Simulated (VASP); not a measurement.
# ScPd (R3m) in VASP: further runs, part 2 of 3

VASP 6.6.1.

### Step 3. Electric field gradients, LDA (shortest bond scaled by 0.76)

Input file INCAR:

```
ALGO = Normal
EDIFF = 1E-8
ENCUT = 520
GGA = CA
ISIF = 2
ISMEAR = -1
LASPH = True
LCHARG = False
LEFG = True
LREAL = False
LWAVE = False
NBANDS = 18
NELM = 100
PREC = Accurate
SIGMA = 0.05
```

Input file KPOINTS:

```
k-points
0
Gamma
  9 9 9
```

Input file POSCAR:

```
ScPd
1.0
    3.2830000000      0.0000000000      0.0000000000
    0.0000000000      3.2830000000      0.0000000000
    0.0000000000      0.0000000000      3.2830000000
Sc Pd
1 1
Direct
    0.4400000000      0.4400000000      0.4400000000
    0.0600000000      0.0600000000      0.0600000000
```

Potentials or basis: VASP PAW LDA potentials, release 64 (Sc_sv, Pd).

Launch:

```console
> cat potpaw_LDA.64/Sc_sv/POTCAR potpaw_LDA.64/Pd/POTCAR > POTCAR
> mpirun -np 1 vasp_std > vasp.out
```

OUTCAR:

```text
EDIFF = 1E-8
   ENCUT = 520
   GGA = CA
   ISIF = 2
   ISMEAR = -1
   LASPH = True
   LREAL = False
   NELM = 100
   PREC = Accurate

 ion  position               nearest neighbor table
   1  0.440  0.440  0.440-   2 2.16   2 2.69   2 2.69   2 2.69   2 3.14   2 3.14   2 3.14
   2  0.060  0.060  0.060-   1 2.16   1 2.69   1 2.69   1 2.69   1 3.14   1 3.14   1 3.14

  LATTYP: Found a simple cubic cell.
 ALAT       =     3.2830000000

  Lattice vectors:

 A1 = (   3.2830000000,   0.0000000000,   0.0000000000)
 A2 = (   0.0000000000,   3.2830000000,   0.0000000000)
 A3 = (   0.0000000000,   0.0000000000,   3.2830000000)

Analysis of symmetry for initial positions (statically):
=====================================================================
 Subroutine PRICEL returns:
 Original cell was already a primitive cell.

 Routine SETGRP: Setting up the symmetry group for a
 simple cubic supercell.

 Subroutine GETGRP returns: Found  6 space group operations
[... 692 lines left out ...]
     3.283000000  0.000000000  0.000000000     0.304599452  0.000000000  0.000000000
     0.000000000  3.283000000  0.000000000     0.000000000  0.304599452  0.000000000
     0.000000000  0.000000000  3.283000000     0.000000000  0.000000000  0.304599452

 POSITION                                       TOTAL-FORCE (eV/Angst)
 -----------------------------------------------------------------------------------
      1.44452      1.44452      1.44452         2.542528      2.542528      2.542528
      0.19698      0.19698      0.19698        -2.542528     -2.542528     -2.542528
 -----------------------------------------------------------------------------------
    total drift:                                0.000261      0.000261      0.000260

  FREE ENERGIE OF THE ION-ELECTRON SYSTEM (eV)
  ---------------------------------------------------
  free  energy   TOTEN  =       -13.9993569968 eV

  energy  without entropy=      -13.9868111489  energy(sigma->0) =      -13.99308407

 Electric field gradients (V/A^2)
---------------------------------------------------------------------
 ion       V_xx      V_yy      V_zz      V_xy      V_xz      V_yz
---------------------------------------------------------------------
   1      -0.000     0.000     0.000     6.022     6.022     6.022
   2       0.000     0.000     0.000    33.865    33.865    33.865
---------------------------------------------------------------------

 Electric field gradients after diagonalization (V/A^2)
 (convention: |V_zz| > |V_xx| > |V_yy|)
----------------------------------------------------------------------
 ion       V_xx      V_yy      V_zz     asymmetry (V_yy - V_xx)/ V_zz
----------------------------------------------------------------------
   1      -6.022    -6.022    12.043       0.000
   2     -33.865   -33.865    67.731       0.000
----------------------------------------------------------------------

           NMR quadrupolar parameters

 Cq : quadrupolar parameter    Cq=e*Q*V_zz/h
 eta: asymmetry parameters     (V_yy - V_xx)/ V_zz
 Q  : nuclear electric quadrupole moment in mb (millibarn)
----------------------------------------------------------------------
 ion       Cq(MHz)       eta       Q (mb)
----------------------------------------------------------------------
   1       0.029       0.000       1.000
   2       0.164       0.000       1.000
----------------------------------------------------------------------
```

OSZICAR:

```text
N       E                     dE             d eps       ncg     rms          rms(c)
DAV:   1     0.195839767704E+03    0.19584E+03   -0.10167E+04  3108   0.122E+03
DAV:   2    -0.660359766822E+01   -0.20244E+03   -0.19583E+03  3092   0.373E+02
DAV:   3    -0.148608961084E+02   -0.82573E+01   -0.80341E+01  4084   0.920E+01
DAV:   4    -0.150422106008E+02   -0.18131E+00   -0.18075E+00  4464   0.135E+01
DAV:   5    -0.150465402156E+02   -0.43296E-02   -0.43293E-02  3982   0.156E+00    0.111E+01
DAV:   6    -0.141760925788E+02    0.87045E+00   -0.15813E+00  4068   0.196E+01    0.485E+00
DAV:   7    -0.140478033751E+02    0.12829E+00   -0.61817E-01  3376   0.660E+00    0.184E+00
DAV:   8    -0.140043985973E+02    0.43405E-01   -0.13446E-01  4754   0.460E+00    0.625E-01
DAV:   9    -0.139996142725E+02    0.47843E-02   -0.12956E-02  3880   0.182E+00    0.226E-01
DAV:  10    -0.139994459469E+02    0.16833E-03   -0.18128E-03  4622   0.567E-01    0.706E-02
DAV:  11    -0.139993570547E+02    0.88892E-04   -0.34153E-04  4468   0.282E-01    0.190E-02
DAV:  12    -0.139993575957E+02   -0.54106E-06   -0.14757E-05  3936   0.471E-02    0.587E-03
DAV:  13    -0.139993570404E+02    0.55536E-06   -0.35145E-06  4698   0.245E-02    0.168E-03
DAV:  14    -0.139993570011E+02    0.39289E-07   -0.31379E-07  4682   0.856E-03    0.604E-04
DAV:  15    -0.139993569968E+02    0.43015E-08   -0.98928E-09  1704   0.139E-03
   1 F= -.13999357E+02 E0= -.13993084E+02  d E =-.125458E-01
```

It took 26 s on 1 thread of Intel Xeon Platinum 8259CL at 2.50GHz (Skylake/Cascade Lake), shared host; peak memory 0.17 GiB.

What came out:

```yaml
Free_energy: -13.9994 eV
Pressure: 12.1 GPa
Largest_force: 4.404 eV/Å
Band_gap_on_the_k_mesh: zero (an odd number of electrons rules out a gap without spin polarisation)
Largest_electric_field_gradient_by_atom: Sc +12.0; Pd +67.7 V/Å²
```

Forces on the atoms (eV/Å):
```
Sc   2.543  2.543  2.543
Pd  -2.543 -2.543 -2.543
```

Electric field gradients, principal values (V/Å²):
```
atom    least   middle  greatest (by size)
1 Sc   -6.022   -6.022              12.043
2 Pd  -33.865  -33.865              67.731
```

Caveat: the cell differs from its parent crystal (shortest bond scaled by 0.76); the cell stands under pressure; without QUAD_EFG the Cq values of the log hold for a quadrupole moment of 1 mb, not for the nuclei; forces of over 1 eV/Å act on the atoms, so gaps and moduli don't describe the material at rest.

### Step 4. Electric field gradients, LDA (shortest bond scaled by 0.64)

Input file INCAR:

```
SYSTEM = ScPd
PREC     = Accurate       ! precision mode
ENCUT    = 520            ! plane-wave cutoff, eV
EDIFF    = 1E-8           ! SCF threshold, eV
ISMEAR   = -1             ! smearing method
SIGMA    = 0.05           ! smearing width, eV
LREAL    = .FALSE.        ! projectors in reciprocal space
LASPH    = .TRUE.         ! aspherical terms in the spheres
NELM     = 100            ! most SCF steps
ALGO     = Normal         ! electronic algorithm
ISIF     = 2              ! what is computed and relaxed
LWAVE    = .FALSE.        ! write WAVECAR
LCHARG   = .FALSE.        ! write CHGCAR
GGA      = CA             ! functional
LEFG     = .TRUE.       
NBANDS   = 18             ! bands
```

Input file KPOINTS:

```
regular mesh
0
G
  9 9 9
  0 0 0
```

Input file POSCAR:

```
ScPd
1.0
    3.2830000000      0.0000000000      0.0000000000
    0.0000000000      3.2830000000      0.0000000000
    0.0000000000      0.0000000000      3.2830000000
Sc Pd
1 1
Direct
    0.4100000000      0.4100000000      0.4100000000
    0.0900000000      0.0900000000      0.0900000000
```

Potentials or basis: VASP PAW LDA potentials, release 64 (Sc_sv, Pd).

Launch:

```console
> cat potpaw_LDA.64/Sc_sv/POTCAR potpaw_LDA.64/Pd/POTCAR > POTCAR
> mpirun -np 1 vasp_std > vasp.out
```

OUTCAR:

```text
SYSTEM = ScPd
   PREC = Accurate
   ENCUT = 520
   EDIFF = 1E-8
   ISMEAR = -1
   LREAL = .FALSE.
   LASPH = .TRUE.
   NELM = 100
   ISIF = 2
   GGA = CA

 ion  position               nearest neighbor table
   1  0.410  0.410  0.410-   2 1.82   2 2.68   2 2.68   2 2.68   2 3.33   2 3.33   2 3.33
   2  0.090  0.090  0.090-   1 1.82   1 2.68   1 2.68   1 2.68   1 3.33   1 3.33   1 3.33

  LATTYP: Found a simple cubic cell.
 ALAT       =     3.2830000000

  Lattice vectors:

 A1 = (   3.2830000000,   0.0000000000,   0.0000000000)
 A2 = (   0.0000000000,   3.2830000000,   0.0000000000)
 A3 = (   0.0000000000,   0.0000000000,   3.2830000000)

Analysis of symmetry for initial positions (statically):
=====================================================================
 Subroutine PRICEL returns:
 Original cell was already a primitive cell.

 Routine SETGRP: Setting up the symmetry group for a
 simple cubic supercell.

 Subroutine GETGRP returns: Found  6 space group operations
 (whereof  6 operations were pure point group operations)
 out of a pool of 48 trial point group operations.

The static configuration has the point symmetry C_3v.

Analysis of symmetry for dynamics (positions and initial velocities):
=====================================================================
 Subroutine PRICEL returns:
 Original cell was already a primitive cell.

 Routine SETGRP: Setting up the symmetry group for a
 simple cubic supercell.

 Subroutine GETGRP returns: Found  6 space group operations
 (whereof  6 operations were pure point group operations)
 out of a pool of 48 trial point group operations.

The dynamic configuration has the point symmetry C_3v.

 Subroutine INISYM returns: Found  6 space group operations
 (whereof  6 operations are pure point group operations),
 and found     1 'primitive' translations

----------------------------------------------------------------------------------------

                                     Primitive cell

  volume of cell :      35.3845

  direct lattice vectors                    reciprocal lattice vectors
     3.283000000  0.000000000  0.000000000     0.304599452  0.000000000  0.000000000
     0.000000000  3.283000000  0.000000000     0.000000000  0.304599452  0.000000000
     0.000000000  0.000000000  3.283000000     0.000000000  0.000000000  0.304599452

  length of vectors
     3.283000000  3.283000000  3.283000000     0.304599452  0.304599452  0.304599452

  position of ions in fractional coordinates (direct lattice)
     0.410000000  0.410000000  0.410000000
     0.090000000  0.090000000  0.090000000

  ion indices of the primitive-cell ions
   primitive index   ion index
                 1           1
                 2           2

----------------------------------------------------------------------------------------

 KPOINTS: regular mesh

Automatic generation of k-mesh.
[... 70 lines left out ...]
   IBRION =     -1    ionic relax: 0-MD 1-quasi-New 2-CG
   NFREE  =      0    steps in history (QN), initial steepest desc. (CG)
   ISIF   =      2    stress and relaxation
   ISYM   =      2    0-nonsym 1-usesym 2-fastsym
   POTIM  = 0.5000    time-step for ionic-motion
   TEBEG  =    0.0;   TEEND  =   0.0 temperature during run
   PSTRESS=    0.0 pullay stress
   NELECT =      21.0000    total number of electrons
   NUPDOWN=      -1.0000    fix difference up-down
   EMIN   =  10.00;   EMAX   =-10.00  energy-range for DOS
   EFERMI =   0.00;   METHOD = LEGACY
   ISMEAR =    -1;   SIGMA  =   0.05  broadening in eV -4-tet -1-fermi 0-gaus
   EFERMI_NEDOS =   21; number of points for ismear=-14 and -15
   IALGO  =     38    algorithm
   IMIX   =      4    mixing-type and parameters
     AMIX     =   0.40;   BMIX     =  1.00
     AMIX_MAG =   1.60;   BMIX_MAG =  1.00
  volume/ion in A,a.u.               =      17.69       119.39
  Fermi-wavevector in a.u.,A,eV,Ry     =   1.375763  2.599816 25.752082  1.892725
  Thomas-Fermi vector in A             =   2.501069
   LORBIT       =      0    0 simple, 1 ext, 2 COOP (PROOUT), +10 PAW based schemes
   GGA     = CA    functional components
   LHFCALC =     F    Hartree Fock is set to
   AEXX    =    0.0000 exact exchange contribution
   IVDW    =     0    specifies the selected vdW correction
   LEPSILON=     F    determine dielectric tensor
   LRPA    =     F    only Hartree local field effects (RPA)
 non-spin polarized calculation
  energy-cutoff  :      520.00
  volume of cell :       35.38
 maximum number of plane-waves:       963
   NGX = 13   NGY = 13   NGZ = 13

 number of electron      21.0000001 magnetization

 Free energy of the ion-electron system (eV)
  ---------------------------------------------------
  ext. energy  EPLUGINS =         0.00000000
  ---------------------------------------------------
  free energy    TOTEN  =       -11.08346967 eV

  energy without entropy =      -11.07279199  energy(sigma->0) =      -11.07813083

 E-fermi :   7.3597     XC(G=0): -11.7622

 val. band max:        7.3427162794   @ k =   0.4444   0.4444   0.2222
 cond. band min:       7.3744336579   @ k =   0.4444   0.3333   0.2222
 fundamental gap:      0.0317173786
 Fermi energy:         7.3597171345

 k-point     1 :       0.0000    0.0000    0.0000
  band No.  band energies     occupation
      1     -41.4276      2.00000
      2     -20.9374      2.00000
      3     -20.3292      2.00000
      4     -20.3292      2.00000
      5       0.4533      2.00000
      6       1.0532      2.00000
[... 481 lines left out ...]
      5       1.1137      2.00000
      6       1.7951      2.00000
[... 10 lines left out ...]
     17      14.2656      0.00000
     18      14.7592      0.00000

 [... further k-points ...]

------------------------ aborting loop because EDIFF is reached ----------------------------------------

  FORCE on cell =-STRESS in cart. coord.  units (eV):
  Direction    XX          YY          ZZ          XY          YZ          ZX
  --------------------------------------------------------------------------------------
  -------------------------------------------------------------------------------------
  Total       10.0114051     10.0114051     10.0114051      7.2554280      7.2554280      7.2554280
  in kB      453.3075676    453.3075676    453.3075676    328.5193601    328.5193601    328.5193601
  external PRESSURE =     453.3075676 kB  Pullay stress =       0.0000000 kB

 VOLUME and BASIS-vectors are now :
 -----------------------------------------------------------------------------
  energy-cutoff  :      520.00
  volume of cell :       35.38
      direct lattice vectors                 reciprocal lattice vectors
     3.283000000  0.000000000  0.000000000     0.304599452  0.000000000  0.000000000
     0.000000000  3.283000000  0.000000000     0.000000000  0.304599452  0.000000000
     0.000000000  0.000000000  3.283000000     0.000000000  0.000000000  0.304599452

 POSITION                                       TOTAL-FORCE (eV/Angst)
 -----------------------------------------------------------------------------------
      1.34603      1.34603      1.34603         8.584032      8.584032      8.584032
      0.29547      0.29547      0.29547        -8.584032     -8.584032     -8.584032
 -----------------------------------------------------------------------------------
    total drift:                               -0.000397     -0.000397     -0.000395

  FREE ENERGIE OF THE ION-ELECTRON SYSTEM (eV)
  ---------------------------------------------------
  free  energy   TOTEN  =       -11.0834696653 eV

  energy  without entropy=      -11.0727919908  energy(sigma->0) =      -11.07813083

 Electric field gradients (V/A^2)
---------------------------------------------------------------------
 ion       V_xx      V_yy      V_zz      V_xy      V_xz      V_yz
---------------------------------------------------------------------
   1      -0.000    -0.000     0.000    31.824    31.824    31.824
   2      -0.000    -0.000     0.000    18.325    18.325    18.325
---------------------------------------------------------------------

 Electric field gradients after diagonalization (V/A^2)
 (convention: |V_zz| > |V_xx| > |V_yy|)
----------------------------------------------------------------------
 ion       V_xx      V_yy      V_zz     asymmetry (V_yy - V_xx)/ V_zz
----------------------------------------------------------------------
   1     -31.824   -31.824    63.648       0.000
   2     -18.325   -18.325    36.650       0.000
----------------------------------------------------------------------

           NMR quadrupolar parameters

 Cq : quadrupolar parameter    Cq=e*Q*V_zz/h
 eta: asymmetry parameters     (V_yy - V_xx)/ V_zz
 Q  : nuclear electric quadrupole moment in mb (millibarn)
----------------------------------------------------------------------
 ion       Cq(MHz)       eta       Q (mb)
----------------------------------------------------------------------
   1       0.154       0.000       1.000
   2       0.089       0.000       1.000
----------------------------------------------------------------------
```

Run time: 25 s. Hardware: 1 thread of Intel Xeon Platinum 8259CL at 2.50GHz (Skylake/Cascade Lake), shared host; peak memory 0.17 GiB.

Results:

```yaml
Free_energy: -11.0835 eV
Pressure: 45.3 GPa
Largest_force: 14.868 eV/Å
Band_gap_on_the_k_mesh: zero (an odd number of electrons rules out a gap without spin polarisation)
Largest_electric_field_gradient_by_atom: Sc +63.6; Pd +36.6 V/Å²
```

Forces in eV/Å, atoms in the order of the input:
```
Sc   8.584  8.584  8.584
Pd  -8.584 -8.584 -8.584
```

Stress tensor (GPa, compression positive):
```
45.33 32.85 32.85
32.85 45.33 32.85
32.85 32.85 45.33
```

Electric field gradients, principal values (V/Å²):
| atom | least | middle | greatest (by size) |
| --- | --- | --- | --- |
| 1 Sc | -31.824 | -31.824 | 63.648 |
| 2 Pd | -18.325 | -18.325 | 36.650 |

Caveat: the cell differs from its parent crystal (shortest bond scaled by 0.64); atoms lie so close that the PAW spheres overlap strongly, which falsifies energies and pressures; the cell stands under pressure; without QUAD_EFG the Cq values of the log hold for a quadrupole moment of 1 mb, not for the nuclei; forces of over 1 eV/Å act on the atoms, so gaps and moduli don't describe the material at rest.

(Continued in part 3 of 3.)
